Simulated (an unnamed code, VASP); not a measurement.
**Co in VASP and in the unnamed code**

```
Co
1.0
     4.01873    0.00000    0.00000
    -2.00936    3.48032    0.00000
     0.00000    0.00000    2.47971
Co
3
Direct
  0.00000 0.00000 0.00000
  0.33333 0.66667 0.50000
  0.66667 0.33333 0.50000
```

Alike in both runs: functional BLYP; k mesh 9 × 9 × 13; occupations fermi-dirac, width 0.05 eV; collinear spin.

The unnamed code relaxed the structure, and its values are those at the end. VASP's run is a single point on that final structure, the one shown.

|  | VASP | unnamed code |
| --- | --- | --- |
| version | VASP 6.6.1 | unnamed code |
| potentials or method | VASP PAW PBE potentials, release 64 (Co) | plane waves (420 eV) with PAW, scalar-relativistic |
| plane-wave cutoff (eV) | 520 | 420 |
| valence electrons in the cell | 27 | 51 |

|  | VASP | unnamed code | unnamed code less VASP |
| --- | --- | --- | --- |
| pressure (GPa) | -0.2 | 0.0 | +0.23 |
| net moment per atom (μB) | 1.66 | 1.66 | +0.006 |
| size of the moment on the site where the two differ most (μB) | 1.64 | 1.69 | +0.050 |

VASP's potentials were made for PBE, not for BLYP. Site moments also hang on the region over which each program counts them. VASP's potentials hold 27 valence electrons a cell and the unnamed code's 51, so a difference there can come from the potentials and not from the codes.
